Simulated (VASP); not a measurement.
# Ga27P26 (a cell with a defect) in VASP: a series of runs

The runs below take Ga27P26 (a cell with a defect) through single point, relaxation of the atoms, with PBE.

Program: VASP 6.6.1. These are calculated values, not measurements. Logs are shortened: lines on timing, memory, paths and dates and some standing lists are left out, and cuts for length are marked.

## Step 1: The cell of the first run

The cell holds a defect, 53 atoms: a = 11.562 Å, b = 11.562 Å, c = 11.562 Å, α = 60.00°, β = 60.00°, γ = 60.00°.

## Step 2: Single point, PBE (atoms taken out, then relaxed in part)

Input file INCAR:

```
SYSTEM = Ga27P26
  ALGO = Normal
  EDIFF = 1E-7
  ENCUT = 520
  GGA = PE
  ISIF = 2
  ISMEAR = -1
  LASPH = .True.
  LCHARG = .False.
  LREAL = Auto
  LUSENCCL = .False.
  LWAVE = .False.
  NBANDS = 272
  NELECT = 478.0
  NELM = 60
  PREC = Accurate
  SIGMA = 0.01
```

Input file KPOINTS:

```
k-points
0
Gamma
  2 2 2
  0 0 0
```

Input file POSCAR:

```
Ga27P26
1.0
    0.0000000000      8.1757500000      8.1757500000
    8.1757500000      0.0000000000      8.1757500000
    8.1757500000      8.1757500000      0.0000000000
Ga P
27 26
Direct
   -0.0170306091     -0.0170306091     -0.0170306091
   -0.0170306091     -0.0170306091      0.3844251608
   -0.0012133657     -0.0012133657      0.6678800324
   -0.0170306091      0.3844251608     -0.0170306091
   -0.0043882117      0.3362114079      0.3362114079
   -0.0043882117      0.3362114079      0.6652987291
   -0.0012133657      0.6678800324     -0.0012133657
   -0.0043882117      0.6652987291      0.3362114079
   -0.0012133657      0.6678800324      0.6678800324
    0.3844251608     -0.0170306091     -0.0170306091
    0.3362114079     -0.0043882117      0.3362114079
    0.3362114079     -0.0043882117      0.6652987291
    0.3362114079      0.3362114079     -0.0043882117
    0.3333333333      0.3333333333      0.3333333333
    0.3362114079      0.3362114079      0.6652987291
    0.3362114079      0.6652987291     -0.0043882117
    0.3362114079      0.6652987291      0.3362114079
    0.3338618409      0.6664904975      0.6664904975
    0.6678800324     -0.0012133657     -0.0012133657
    0.6652987291     -0.0043882117      0.3362114079
    0.6678800324     -0.0012133657      0.6678800324
    0.6652987291      0.3362114079     -0.0043882117
    0.6652987291      0.3362114079      0.3362114079
    0.6664904975      0.3338618409      0.6664904975
    0.6678800324      0.6678800324     -0.0012133657
    0.6664904975      0.6664904975      0.3338618409
    0.6664904975      0.6664904975      0.6664904975
    0.0863583302      0.0863583302      0.4155930911
    0.0863583302      0.0863583302      0.7450235818
    0.0863583302      0.4155930911      0.0863583302
    0.0841049295      0.4164094679      0.4164094679
    0.0863583302      0.4155930911      0.7450235818
    0.0863583302      0.7450235818      0.0863583302
    0.0863583302      0.7450235818      0.4155930911
    0.0846880131      0.7495484401      0.7495484401
    0.4155930911      0.0863583302      0.0863583302
    0.4164094679      0.0841049295      0.4164094679
    0.4155930911      0.0863583302      0.7450235818
    0.4164094679      0.4164094679      0.0841049295
    0.4164094679      0.4164094679      0.4164094679
    0.4178088583      0.4178088583      0.7488578083
    0.4155930911      0.7450235818      0.0863583302
    0.4178088583      0.7488578083      0.4178088583
    0.4178088583      0.7488578083      0.7488578083
    0.7450235818      0.0863583302      0.0863583302
    0.7450235818      0.0863583302      0.4155930911
    0.7495484401      0.0846880131      0.7495484401
    0.7450235818      0.4155930911      0.0863583302
    0.7488578083      0.4178088583      0.4178088583
    0.7488578083      0.4178088583      0.7488578083
    0.7495484401      0.7495484401      0.0846880131
    0.7488578083      0.7488578083      0.4178088583
    0.7495484401      0.7495484401      0.7495484401
```

Potentials or basis: VASP PAW PBE potentials, release 64 (Ga_d, P).

On the command line:

```
cat potpaw_PBE.64/Ga_d/POTCAR potpaw_PBE.64/P/POTCAR > POTCAR
mpirun -np 1 vasp_std > vasp.out
```

OUTCAR:

```text
SYSTEM = Ga27P26
   EDIFF = 1E-7
   ENCUT = 520
   GGA = PE
   ISIF = 2
   ISMEAR = -1
   LASPH = .True.
   LREAL = Auto
   NELECT = 478.0
   NELM = 60
   PREC = Accurate

 ion  position               nearest neighbor table
   1  0.983  0.983  0.983-  29 2.30  33 2.30  45 2.30
   2  0.983  0.983  0.384-  28 2.30  34 2.30  46 2.30
   3  0.999  0.999  0.668-  35 2.35  47 2.35  29 2.38  28 2.38
   4  0.983  0.384  0.983-  30 2.30  48 2.30  32 2.30
   5  0.996  0.336  0.336-  49 2.33  31 2.35  28 2.36  30 2.36
   6  0.996  0.336  0.665-  50 2.33  31 2.35  29 2.36  32 2.36
   7  0.999  0.668  0.999-  35 2.35  51 2.35  33 2.38  30 2.38
   8  0.996  0.665  0.336-  52 2.33  31 2.35  33 2.36  34 2.36
   9  0.999  0.668  0.668-  53 2.35  35 2.35  32 2.38  34 2.38
  10  0.384  0.983  0.983-  36 2.30  42 2.30  38 2.30
  11  0.336  0.996  0.336-  43 2.33  37 2.35  28 2.36  36 2.36
  12  0.336  0.996  0.665-  44 2.33  37 2.35  29 2.36  38 2.36
  13  0.336  0.336  0.996-  41 2.33  39 2.35  30 2.36  36 2.36
  14  0.333  0.333  0.333-  31 2.35  37 2.35  39 2.35  40 2.35
  15  0.336  0.336  0.665-  41 2.33  40 2.35  32 2.36  38 2.36
  16  0.336  0.665  0.996-  44 2.33  39 2.35  33 2.36  42 2.36
[... 35 lines left out ...]
  52  0.749  0.749  0.418-   8 2.33  20 2.33  26 2.35  27 2.35
  53  0.750  0.750  0.750-  27 2.35  21 2.35  25 2.35   9 2.35

  LATTYP: Found a face centered cubic cell.
 ALAT       =    16.3515000000

  Lattice vectors:

 A1 = (   0.0000000000,   8.1757500000,   8.1757500000)
 A2 = (   8.1757500000,   0.0000000000,   8.1757500000)
 A3 = (   8.1757500000,   8.1757500000,   0.0000000000)

Analysis of symmetry for initial positions (statically):
=====================================================================
 Subroutine PRICEL returns:
 Original cell was already a primitive cell.

 Routine SETGRP: Setting up the symmetry group for a
 face centered cubic supercell.

 Subroutine GETGRP returns: Found 24 space group operations
 (whereof  6 operations were pure point group operations)
 out of a pool of 48 trial point group operations.

The static configuration has the point symmetry C_3v.
 The point group associated with its full space group is T_d .

Analysis of symmetry for dynamics (positions and initial velocities):
=====================================================================
 Subroutine PRICEL returns:
 Original cell was already a primitive cell.

 Routine SETGRP: Setting up the symmetry group for a
 face centered cubic supercell.

 Subroutine GETGRP returns: Found 24 space group operations
 (whereof  6 operations were pure point group operations)
 out of a pool of 48 trial point group operations.

The dynamic configuration has the point symmetry C_3v.
 The point group associated with its full space group is T_d .

 Subroutine INISYM returns: Found 24 space group operations
 (whereof  6 operations are pure point group operations),
 and found     1 'primitive' translations

----------------------------------------------------------------------------------------

                                     Primitive cell

  volume of cell :    1092.9815

  direct lattice vectors                    reciprocal lattice vectors
     0.000000000  8.175750000  8.175750000    -0.061156469  0.061156469  0.061156469
     8.175750000  0.000000000  8.175750000     0.061156469 -0.061156469  0.061156469
     8.175750000  8.175750000  0.000000000     0.061156469  0.061156469 -0.061156469

  length of vectors
    11.562256533 11.562256533 11.562256533     0.105926111  0.105926111  0.105926111

  position of ions in fractional coordinates (direct lattice)
     0.982969391  0.982969391  0.982969391
     0.982969391  0.982969391  0.384425161
     0.998786634  0.998786634  0.667880032
     0.982969391  0.384425161  0.982969391
     0.995611788  0.336211408  0.336211408
     0.995611788  0.336211408  0.665298729
[... 45 lines left out ...]
     0.748857808  0.748857808  0.417808858
     0.749548440  0.749548440  0.749548440

  ion indices of the primitive-cell ions
   primitive index   ion index
                 1           1
                 2           2
                 3           3
                 4           4
                 5           5
                 6           6
[... 45 lines left out ...]
                52          52
                53          53

----------------------------------------------------------------------------------------

 KPOINTS: k-points

Automatic generation of k-mesh.
 Grid dimensions read from file:
 generate k-points for:    2    2    2

 Generating k-lattice:

  Cartesian coordinates                     Fractional coordinates (reciprocal lattice)
    -0.030578234  0.030578234  0.030578234     0.500000000  0.000000000  0.000000000
     0.030578234 -0.030578234  0.030578234     0.000000000  0.500000000  0.000000000
     0.030578234  0.030578234 -0.030578234     0.000000000  0.000000000  0.500000000

  Length of vectors
     0.052963056  0.052963056  0.052963056

  Shift w.r.t. Gamma in fractional coordinates (k-lattice)
     0.000000000  0.000000000  0.000000000

 Subroutine IBZKPT returns following result:
 ===========================================

 Found      3 irreducible k-points:

 Following reciprocal coordinates:
            Coordinates               Weight
  0.000000  0.000000  0.000000      1.000000
  0.500000  0.000000  0.000000      4.000000
  0.500000  0.500000  0.000000      3.000000
   k-points           NKPTS =      3   k-points in BZ     NKDIM =      3   number of bands    NBANDS=    272
   number of dos      NEDOS =    301   number of ions     NIONS =     53
   total plane-waves  NPLWV = 729000
   dimension x,y,z NGX =    90 NGY =   90 NGZ =   90
   dimension x,y,z NGXF=   180 NGYF=  180 NGZF=  180
   ions per type =              27  26
   NGX,Y,Z   is equivalent  to a cutoff of  12.94, 12.94, 12.94 a.u.
   NGXF,Y,Z  is equivalent  to a cutoff of  25.88, 25.88, 25.88 a.u.
 SYSTEM =  Ga27P26
   PREC   = accura    normal or accurate (medium, high low for compatibility)
   ISTART =      0    job   : 0-new  1-cont  2-samecut
   ICHARG =      2    charge: 1-file 2-atom 10-const
   ISPIN  =      1    spin polarized calculation?
   LNONCOLLINEAR =      F non collinear calculations
   LSORBIT =      F    spin-orbit coupling
   LASPH  =      T    aspherical Exc in radial PAW
   ENCUT  =  520.0 eV  38.22 Ry    6.18 a.u.  21.50 21.50 21.50*2*pi/ulx,y,z
   NELM   =     60;   NELMIN=  2; NELMDL= -5     # of ELM steps
   EDIFF  = 0.1E-06   stopping-criterion for ELM
   LREAL  =      T    real-space projection
   EDIFFG = 0.1E-05   stopping-criterion for IOM
   NSW    =      0    number of steps for IOM
   IBRION =     -1    ionic relax: 0-MD 1-quasi-New 2-CG
   NFREE  =      0    steps in history (QN), initial steepest desc. (CG)
   ISIF   =      2    stress and relaxation
   ISYM   =      2    0-nonsym 1-usesym 2-fastsym
   POTIM  = 0.5000    time-step for ionic-motion
   TEBEG  =    0.0;   TEEND  =   0.0 temperature during run
   PSTRESS=    0.0 pullay stress
   NELECT =     478.0000    total number of electrons
   NUPDOWN=      -1.0000    fix difference up-down
   EMIN   =  10.00;   EMAX   =-10.00  energy-range for DOS
   EFERMI =   0.00;   METHOD = LEGACY
   ISMEAR =    -1;   SIGMA  =   0.01  broadening in eV -4-tet -1-fermi 0-gaus
   EFERMI_NEDOS =   21; number of points for ismear=-14 and -15
   IALGO  =     38    algorithm
   IMIX   =      4    mixing-type and parameters
     AMIX     =   0.40;   BMIX     =  1.00
     AMIX_MAG =   1.60;   BMIX_MAG =  1.00
  volume/ion in A,a.u.               =      20.62       139.17
  Fermi-wavevector in a.u.,A,eV,Ry     =   1.242643  2.348256 21.009609  1.544163
  Thomas-Fermi vector in A             =   2.376989
   LORBIT       =      0    0 simple, 1 ext, 2 COOP (PROOUT), +10 PAW based schemes
   GGA     = PE    functional components
   LHFCALC =     F    Hartree Fock is set to
   AEXX    =    0.0000 exact exchange contribution
   IVDW    =     0    specifies the selected vdW correction
   LEPSILON=     F    determine dielectric tensor
   LRPA    =     F    only Hartree local field effects (RPA)
 non-spin polarized calculation
  energy-cutoff  :      520.00
  volume of cell :     1092.98
 maximum number of plane-waves:     29603
 NGX is ok and might be reduce to    90

 number of electron     477.9999932 magnetization

 Free energy of the ion-electron system (eV)
  ---------------------------------------------------
  ext. energy  EPLUGINS =         0.00000000
  ---------------------------------------------------
  free energy    TOTEN  =      -251.74845453 eV

  energy without entropy =     -251.74845434  energy(sigma->0) =     -251.74845443

 E-fermi :   4.4964     XC(G=0):  -9.6439

 val. band max:        4.3573338651   @ k =   0.0000   0.0000   0.0000
 cond. band min:       4.6243807897   @ k =   0.0000   0.0000   0.0000
 fundamental gap:      0.2670469246
 Fermi energy:         4.4963502941

 k-point     1 :       0.0000    0.0000    0.0000
  band No.  band energies     occupation
      1     -10.6776      2.00000
      2     -10.6772      2.00000
      3     -10.6772      2.00000
      4     -10.6772      2.00000
      5     -10.5883      2.00000
      6     -10.5883      2.00000
[... 243 lines left out ...]
    250       6.3876      0.00000
    251       6.4470      0.00000

 k-point     2 :       0.5000    0.0000    0.0000
  band No.  band energies     occupation
      1     -10.6784      2.00000
      2     -10.6772      2.00000
      3     -10.6772      2.00000
      4     -10.6763      2.00000
      5     -10.5876      2.00000
      6     -10.5876      2.00000
[... 243 lines left out ...]
    250       7.0477      0.00000
    251       7.0477      0.00000

 k-point     3 :       0.5000    0.5000    0.0000
  band No.  band energies     occupation
      1     -10.6785      2.00000
      2     -10.6772      2.00000
      3     -10.6772      2.00000
      4     -10.6761      2.00000
      5     -10.5877      2.00000
      6     -10.5867      2.00000
[... 243 lines left out ...]
    250       7.2975      0.00000
    251       7.3008      0.00000
 [bands above 251 left out]

------------------------ aborting loop because EDIFF is reached ----------------------------------------

  FORCE on cell =-STRESS in cart. coord.  units (eV):
  Direction    XX          YY          ZZ          XY          YZ          ZX
  --------------------------------------------------------------------------------------
  -------------------------------------------------------------------------------------
  Total       -4.0598783     -4.0598783     -4.0598783      0.0000000      0.0000000      0.0000000
  in kB       -5.9512855     -5.9512855     -5.9512855      0.0000000      0.0000000      0.0000000
  external PRESSURE =      -5.9512855 kB  Pullay stress =       0.0000000 kB

 VOLUME and BASIS-vectors are now :
 -----------------------------------------------------------------------------
  energy-cutoff  :      520.00
  volume of cell :     1092.98
      direct lattice vectors                 reciprocal lattice vectors
     0.000000000  8.175750000  8.175750000    -0.061156469  0.061156469  0.061156469
     8.175750000  0.000000000  8.175750000     0.061156469 -0.061156469  0.061156469
     8.175750000  8.175750000  0.000000000     0.061156469  0.061156469 -0.061156469

 POSITION                                       TOTAL-FORCE (eV/Angst)
 -----------------------------------------------------------------------------------
     16.07302     16.07302     16.07302        -0.020878     -0.020878     -0.020878
     11.17948     11.17948     16.07302         0.020878      0.020878     -0.020878
     13.62625     13.62625     16.33166        -0.000000     -0.000000     -0.009371
     11.17948     16.07302     11.17948         0.020878     -0.020878      0.020878
      5.49756     10.88865     10.88865         0.020716     -0.006347     -0.006347
      8.18810     13.57919     10.88865         0.006347     -0.020716     -0.006347
[... 45 lines left out ...]
      9.53837      9.53837     12.24495        -0.000000      0.000000     -0.013828
     12.25624     12.25624     12.25624         0.027804      0.027804      0.027804
 -----------------------------------------------------------------------------------
    total drift:                                0.000060      0.000060      0.000060

  FREE ENERGIE OF THE ION-ELECTRON SYSTEM (eV)
  ---------------------------------------------------
  free  energy   TOTEN  =      -251.7484545330 eV

  energy  without entropy=     -251.7484543355  energy(sigma->0) =     -251.74845443
```

Run time: 4.7 min. Hardware: 1 × NVIDIA H100 80GB with 1 thread of AMD EPYC 7R13 (Zen 3), shared host; peak memory 2.2 GiB.

Results:

| Quantity | Value |
| --- | --- |
| Free energy | -251.7485 eV |
| Largest force | 0.048 eV/Å |

Forces in eV/Å, atoms in the order of the input:
```
Ga  -0.021 -0.021 -0.021
Ga   0.021  0.021 -0.021
Ga   0.000  0.000 -0.009
Ga   0.021 -0.021  0.021
Ga   0.021 -0.006 -0.006
Ga   0.006 -0.021 -0.006
Ga   0.000 -0.009  0.000
Ga   0.006 -0.006 -0.021
Ga   0.009  0.000  0.000
Ga  -0.021  0.021  0.021
Ga  -0.006  0.021 -0.006
Ga  -0.021  0.006 -0.006
Ga  -0.006 -0.006  0.021
Ga   0.000  0.000  0.000
Ga   0.006  0.006  0.021
Ga  -0.021 -0.006  0.006
Ga   0.006  0.021  0.006
Ga  -0.002  0.002  0.002
Ga  -0.009  0.000  0.000
Ga  -0.006  0.006 -0.021
Ga   0.000  0.009  0.000
Ga  -0.006 -0.021  0.006
Ga   0.021  0.006  0.006
Ga   0.002 -0.002  0.002
Ga   0.000  0.000  0.009
Ga   0.002  0.002 -0.002
Ga  -0.002 -0.002 -0.002
P   -0.004 -0.004  0.005
P    0.004  0.004  0.005
P   -0.004  0.005 -0.004
P   -0.006  0.006  0.006
P   -0.005  0.004 -0.004
P    0.004  0.005  0.004
P   -0.005 -0.004  0.004
P    0.028 -0.028 -0.028
P    0.005 -0.004 -0.004
P    0.006 -0.006  0.006
P    0.004 -0.005 -0.004
P    0.006  0.006 -0.006
P   -0.006 -0.006 -0.006
P    0.000  0.000  0.014
P    0.004 -0.004 -0.005
P    0.000  0.014  0.000
P   -0.014  0.000  0.000
P    0.005  0.004  0.004
P   -0.004 -0.005  0.004
P   -0.028  0.028 -0.028
P   -0.004  0.004 -0.005
P    0.014  0.000  0.000
P    0.000 -0.014  0.000
P   -0.028 -0.028  0.028
P    0.000  0.000 -0.014
P    0.028  0.028  0.028
```

Levels at points of the mesh, in eV from the Fermi level:
```csv
k point,band 237,band 238,band 239,band 240,band 241,band 242
"(0.00, 0.00, 0.00)",-0.14,-0.14,-0.14,0.13,1.44,1.55
"(0.50, 0.00, 0.00)",-0.61,-0.36,-0.36,0.70,1.32,1.76
"(0.50, 0.50, 0.00)",-0.64,-0.64,-0.45,1.01,1.22,1.86
```

Caveat: the cell carries a net charge on a neutralising background, which shifts energy and pressure; the cell differs from its parent crystal (atoms taken out, then relaxed in part); the cell is charged against a uniform background, so pressure and absolute levels hang on convention.

[end of part 1 of 2]
